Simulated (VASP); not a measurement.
# InSb (Fm-3m) in VASP: single point with PBE

Aim: the single point of InSb with PBE.

All numbers are computed with VASP 6.6.1; they aren't measurements. Logs are shortened: lines on timing, memory, paths and dates and some standing lists are left out, and cuts for length are marked.

### 1 The cell of the first run

The structure is cubic, space group Fm-3m (No. 225). The conventional cell has a = 6.150 Å, b = 6.150 Å, c = 6.150 Å, α = 90.00°, β = 90.00°, γ = 90.00°. In (site symmetry m-3m) has 6 Sb at 3.08 Å within 4.0 Å. Sb (site symmetry m-3m) has 6 In at 3.08 Å within 4.0 Å.

### 2 Single point, PBE

File INCAR:

```
SYSTEM = InSb
  PREC = Accurate
  ENCUT = 500
  EDIFF = 1E-6
  ISMEAR = 0
  SIGMA = 0.15
  LREAL = .False.
  LASPH = .True.
  NELM = 120
  ALGO = Normal
  ISIF = 2
  LWAVE = .False.
  LCHARG = .False.
  GGA = PE
  NBANDS = 26
  GGA_COMPAT = .False.
```

File KPOINTS:

```
Automatic mesh
0
Gamma
  10 10 8
  0 0 0
```

File POSCAR:

```
InSb
1.0
    0.0000000000     -3.0751837968     -3.0751837968
    0.0000000000      3.0751837968     -3.0751837968
    6.1503675936      0.0000000000      0.0000000000
In Sb
2 2
Direct
    0.5000000000      0.5000000000      0.5000000000
    0.0000000000      1.0000000000      0.0000000000
    0.5000000000      0.5000000000      0.0000000000
    0.0000000000      0.0000000000      0.5000000000
```

Potentials or basis: VASP PAW PBE potentials, release 64 (In_d, Sb).

Launch:

```console
$ cat potpaw_PBE.64/In_d/POTCAR potpaw_PBE.64/Sb/POTCAR > POTCAR
$ mpirun -np 1 vasp_std > vasp.out
```

OUTCAR:

```text
SYSTEM = InSb
   PREC = Accurate
   ENCUT = 500
   EDIFF = 1E-6
   ISMEAR = 0
   LREAL = .False.
   LASPH = .True.
   NELM = 120
   ISIF = 2
   GGA = PE

 ion  position               nearest neighbor table
   1  0.500  0.500  0.500-   3 3.08   4 3.08   3 3.08   4 3.08   4 3.08   4 3.08
   2  0.000  0.000  0.000-   3 3.08   4 3.08   4 3.08   3 3.08   3 3.08   3 3.08
   3  0.500  0.500  0.000-   1 3.08   2 3.08   1 3.08   2 3.08   2 3.08   2 3.08
   4  0.000  0.000  0.500-   1 3.08   2 3.08   2 3.08   1 3.08   1 3.08   1 3.08

  LATTYP: Found a simple tetragonal cell.
 ALAT       =     4.3489666322
 C/A-ratio  =     1.4142135624

  Lattice vectors:

 A1 = (   0.0000000000,  -3.0751837968,  -3.0751837968)
 A2 = (   0.0000000000,   3.0751837968,  -3.0751837968)
 A3 = (   6.1503675936,   0.0000000000,   0.0000000000)

Analysis of symmetry for initial positions (statically):
=====================================================================
 Subroutine PRICEL returns following result:

  LATTYP: Found a face centered cubic cell.
 ALAT       =     6.1503675936

  Lattice vectors:

 A1 = (  -3.0751837968,   0.0000000000,   3.0751837968)
 A2 = (  -3.0751837968,  -3.0751837968,   0.0000000000)
 A3 = (   0.0000000000,  -3.0751837968,   3.0751837968)

   2 primitive cells build up your supercell.

 Routine SETGRP: Setting up the symmetry group for a
 simple tetragonal supercell.

 Subroutine GETGRP returns: Found 16 space group operations
 (whereof 16 operations were pure point group operations)
 out of a pool of 16 trial point group operations.

The static configuration has the point symmetry D_4h.

Analysis of symmetry for dynamics (positions and initial velocities):
=====================================================================
 Subroutine PRICEL returns following result:

  LATTYP: Found a face centered cubic cell.
 ALAT       =     6.1503675936

  Lattice vectors:

 A1 = (  -3.0751837968,   0.0000000000,   3.0751837968)
 A2 = (  -3.0751837968,  -3.0751837968,   0.0000000000)
 A3 = (   0.0000000000,  -3.0751837968,   3.0751837968)

   2 primitive cells build up your supercell.

 Routine SETGRP: Setting up the symmetry group for a
 simple tetragonal supercell.

 Subroutine GETGRP returns: Found 16 space group operations
 (whereof 16 operations were pure point group operations)
 out of a pool of 16 trial point group operations.

The dynamic configuration has the point symmetry D_4h.

 Subroutine INISYM returns: Found 16 space group operations
 (whereof 16 operations are pure point group operations),
 and found     2 'primitive' translations

----------------------------------------------------------------------------------------

                                     Primitive cell

  volume of cell :      58.1625

  direct lattice vectors                    reciprocal lattice vectors
    -3.075183797  0.000000000  3.075183797    -0.162591908  0.162591908  0.162591908
    -3.075183797 -3.075183797  0.000000000    -0.162591908 -0.162591908 -0.162591908
     0.000000000 -3.075183797  3.075183797     0.162591908 -0.162591908  0.162591908

  length of vectors
     4.348966632  4.348966632  4.348966632     0.281617445  0.281617445  0.281617445

  position of ions in fractional coordinates (direct lattice)
     0.000000000  0.000000000  0.000000000
     0.500000000  0.500000000  0.500000000

  ion indices of the primitive-cell ions
   primitive index   ion index
                 1           1
                 2           3

----------------------------------------------------------------------------------------

 KPOINTS: Automatic mesh

Automatic generation of k-mesh.
 Grid dimensions read from file:
 generate k-points for:   10   10    8

 Generating k-lattice:

  Cartesian coordinates                     Fractional coordinates (reciprocal lattice)
     0.000000000 -0.016259191 -0.016259191     0.100000000  0.000000000  0.000000000
     0.000000000  0.016259191 -0.016259191     0.000000000  0.100000000  0.000000000
     0.020323988  0.000000000  0.000000000     0.000000000  0.000000000  0.125000000

  Length of vectors
     0.022993968  0.022993968  0.020323988

  Shift w.r.t. Gamma in fractional coordinates (k-lattice)
     0.000000000  0.000000000  0.000000000

 Subroutine IBZKPT returns following result:
 ===========================================

 Found    105 irreducible k-points:

 Following reciprocal coordinates:
            Coordinates               Weight
  0.000000  0.000000  0.000000      1.000000
  0.100000  0.000000  0.000000      4.000000
  0.200000  0.000000  0.000000      4.000000
  0.300000  0.000000  0.000000      4.000000
  0.400000  0.000000  0.000000      4.000000
  0.500000  0.000000  0.000000      2.000000
[... 16 lines left out ...]
  0.100000  0.000000  0.125000      8.000000
  0.200000  0.000000  0.125000      8.000000
 [... further k-points ...]
   k-points           NKPTS =    105   k-points in BZ     NKDIM =    105   number of bands    NBANDS=     26
   number of dos      NEDOS =    301   number of ions     NIONS =      4
   total plane-waves  NPLWV =  49152
   dimension x,y,z NGX =    32 NGY =   32 NGZ =   48
   dimension x,y,z NGXF=    64 NGYF=   64 NGZF=   96
   ions per type =               2   2
   NGX,Y,Z   is equivalent  to a cutoff of  12.23, 12.23, 12.97 a.u.
   NGXF,Y,Z  is equivalent  to a cutoff of  24.46, 24.46, 25.95 a.u.
 SYSTEM =  InSb
   PREC   = accura    normal or accurate (medium, high low for compatibility)
   ISTART =      0    job   : 0-new  1-cont  2-samecut
   ICHARG =      2    charge: 1-file 2-atom 10-const
   ISPIN  =      1    spin polarized calculation?
   LNONCOLLINEAR =      F non collinear calculations
   LSORBIT =      F    spin-orbit coupling
   LASPH  =      T    aspherical Exc in radial PAW
   ENCUT  =  500.0 eV  36.75 Ry    6.06 a.u.   7.93  7.93 11.21*2*pi/ulx,y,z
   NELM   =    120;   NELMIN=  2; NELMDL= -5     # of ELM steps
   EDIFF  = 0.1E-05   stopping-criterion for ELM
   LREAL  =      F    real-space projection
   EDIFFG = 0.1E-04   stopping-criterion for IOM
   NSW    =      0    number of steps for IOM
   IBRION =     -1    ionic relax: 0-MD 1-quasi-New 2-CG
   NFREE  =      0    steps in history (QN), initial steepest desc. (CG)
   ISIF   =      2    stress and relaxation
   ISYM   =      2    0-nonsym 1-usesym 2-fastsym
   POTIM  = 0.5000    time-step for ionic-motion
   TEBEG  =    0.0;   TEEND  =   0.0 temperature during run
   PSTRESS=    0.0 pullay stress
   NELECT =      36.0000    total number of electrons
   NUPDOWN=      -1.0000    fix difference up-down
   EMIN   =  10.00;   EMAX   =-10.00  energy-range for DOS
   EFERMI =   0.00;   METHOD = LEGACY
   ISMEAR =     0;   SIGMA  =   0.15  broadening in eV -4-tet -1-fermi 0-gaus
   EFERMI_NEDOS =   21; number of points for ismear=-14 and -15
   IALGO  =     38    algorithm
   IMIX   =      4    mixing-type and parameters
     AMIX     =   0.40;   BMIX     =  1.00
     AMIX_MAG =   1.60;   BMIX_MAG =  1.00
  volume/ion in A,a.u.               =      29.08       196.25
  Fermi-wavevector in a.u.,A,eV,Ry     =   1.107349  2.092587 16.683766  1.226222
  Thomas-Fermi vector in A             =   2.243862
   LORBIT       =      0    0 simple, 1 ext, 2 COOP (PROOUT), +10 PAW based schemes
   GGA     = PE    functional components
   LHFCALC =     F    Hartree Fock is set to
   AEXX    =    0.0000 exact exchange contribution
   IVDW    =     0    specifies the selected vdW correction
   LEPSILON=     F    determine dielectric tensor
   LRPA    =     F    only Hartree local field effects (RPA)
 non-spin polarized calculation
 Gauss-broadening in eV      SIGMA  =   0.15
  energy-cutoff  :      500.00
  volume of cell :      116.33
 maximum number of plane-waves:      2984
 NGX is ok and might be reduce to    32

 number of electron      35.9999980 magnetization

 Free energy of the ion-electron system (eV)
  ---------------------------------------------------
  ext. energy  EPLUGINS =         0.00000000
  ---------------------------------------------------
  free energy    TOTEN  =       -13.33426766 eV

  energy without entropy =      -13.30132646  energy(sigma->0) =      -13.31779706

 E-fermi :   6.5661     XC(G=0):  -9.7013

 val. band max:        6.5625088748   @ k =   0.1000   0.0000   0.1250
 cond. band min:       6.5714900237   @ k =   0.1000   0.1000   0.3750
 fundamental gap:      0.0089811489
 Fermi energy:         6.5660849633

 k-point     1 :       0.0000    0.0000    0.0000
  band No.  band energies     occupation
      1      -7.9745      2.00000
      2      -7.8506      2.00000
      3      -7.8503      2.00000
      4      -7.8407      2.00000
      5      -7.8324      2.00000
      6      -7.8221      2.00000
[... 18 lines left out ...]
     25      12.7215      0.00000
     26      12.7218      0.00000

 k-point     2 :       0.1000    0.0000    0.0000
  band No.  band energies     occupation
      1      -7.9690      2.00000
      2      -7.8530      2.00000
      3      -7.8511      2.00000
      4      -7.8381      2.00000
      5      -7.8360      2.00000
      6      -7.8223      2.00000
[... 18 lines left out ...]
     25      12.7842      0.00000
     26      12.8544      0.00000

 k-point     3 :       0.2000    0.0000    0.0000
  band No.  band energies     occupation
      1      -7.9539      2.00000
      2      -7.8599      2.00000
      3      -7.8540      2.00000
      4      -7.8456      2.00000
      5      -7.8309      2.00000
      6      -7.8224      2.00000
[... 18 lines left out ...]
     25      12.9730      0.00000
     26      13.0194      0.00000

 k-point     4 :       0.3000    0.0000    0.0000
  band No.  band energies     occupation
      1      -7.9328      2.00000
      2      -7.8681      2.00000
      3      -7.8611      2.00000
      4      -7.8578      2.00000
      5      -7.8218      2.00000
      6      -7.8211      2.00000
[... 18 lines left out ...]
     25      11.9453      0.00000
     26      13.2274      0.00000

 k-point     5 :       0.4000    0.0000    0.0000
  band No.  band energies     occupation
      1      -7.9103      2.00000
      2      -7.8738      2.00000
      3      -7.8730      2.00000
      4      -7.8685      2.00000
      5      -7.8192      2.00000
      6      -7.8115      2.00000
[... 18 lines left out ...]
     25      12.2395      0.00000
     26      13.5226      0.00000

 k-point     6 :       0.5000    0.0000    0.0000
  band No.  band energies     occupation
      1      -7.8897      2.00000
      2      -7.8897      2.00000
      3      -7.8742      2.00000
      4      -7.8742      2.00000
      5      -7.8140      2.00000
      6      -7.8140      2.00000
[... 427 lines left out ...]
 k-point    21 :       0.5000    0.5000    0.0000
  band No.  band energies     occupation
      1      -7.9744      2.00000
      2      -7.9744      2.00000
      3      -7.8407      2.00000
      4      -7.8407      2.00000
      5      -7.8325      2.00000
      6      -7.8325      2.00000
[... 18 lines left out ...]
     25      14.7367      0.00000
     26      14.7367      0.00000

 k-point    22 :       0.0000    0.0000    0.1250
  band No.  band energies     occupation
      1      -7.9686      2.00000
      2      -7.8537      2.00000
      3      -7.8497      2.00000
      4      -7.8400      2.00000
      5      -7.8331      2.00000
      6      -7.8228      2.00000
[... 18 lines left out ...]
     25      12.4534      0.00000
     26      13.1243      0.00000

 k-point    23 :       0.1000    0.0000    0.1250
  band No.  band energies     occupation
      1      -7.9633      2.00000
      2      -7.8540      2.00000
      3      -7.8526      2.00000
      4      -7.8375      2.00000
      5      -7.8368      2.00000
      6      -7.8221      2.00000
[... 18 lines left out ...]
     25      12.6973      0.00000
     26      12.9917      0.00000

 k-point    24 :       0.2000    0.0000    0.1250
  band No.  band energies     occupation
      1      -7.9487      2.00000
      2      -7.8599      2.00000
      3      -7.8563      2.00000
      4      -7.8466      2.00000
      5      -7.8305      2.00000
      6      -7.8222      2.00000
[... 18 lines left out ...]
     25      12.7646      0.00000
     26      12.8162      0.00000

 [... further k-points ...]

------------------------ aborting loop because EDIFF is reached ----------------------------------------

  FORCE on cell =-STRESS in cart. coord.  units (eV):
  Direction    XX          YY          ZZ          XY          YZ          ZX
  --------------------------------------------------------------------------------------
  -------------------------------------------------------------------------------------
  Total        0.0249962     -0.0691858     -0.0691858      0.0000000      0.0000000      0.0000000
  in kB        0.3442790     -0.9529154     -0.9529154      0.0000000      0.0000000      0.0000000
  external PRESSURE =      -0.5205173 kB  Pullay stress =       0.0000000 kB

 VOLUME and BASIS-vectors are now :
 -----------------------------------------------------------------------------
  energy-cutoff  :      500.00
  volume of cell :      116.33
      direct lattice vectors                 reciprocal lattice vectors
     0.000000000 -3.075183797 -3.075183797     0.000000000 -0.162591908 -0.162591908
     0.000000000  3.075183797 -3.075183797     0.000000000  0.162591908 -0.162591908
     6.150367594  0.000000000  0.000000000     0.162591908  0.000000000  0.000000000

 POSITION                                       TOTAL-FORCE (eV/Angst)
 -----------------------------------------------------------------------------------
      3.07518      0.00000     -3.07518         0.000000     -0.000000      0.000000
      0.00000      0.00000      0.00000         0.000000      0.000000     -0.000000
      0.00000      0.00000     -3.07518        -0.000000     -0.000000      0.000000
      3.07518      0.00000      0.00000        -0.000000     -0.000000      0.000000
 -----------------------------------------------------------------------------------
    total drift:                               -0.000000      0.000000     -0.000000

  FREE ENERGIE OF THE ION-ELECTRON SYSTEM (eV)
  ---------------------------------------------------
  free  energy   TOTEN  =       -13.3342676576 eV

  energy  without entropy=      -13.3013264575  energy(sigma->0) =      -13.31779706
```

Run time: 2.1 min. Hardware: 1 thread of Oxide Virtual Turin-like, shared host; peak memory 0.37 GiB.

What came out:

```
Free energy            : -13.3343 eV
Pressure               : -0.1 GPa
Band gap on the k mesh : zero (bands 18 and 19 overlap by 2.62 eV)
```

Caveat: spin-orbit coupling is left out, which moves the levels of the heavy elements.
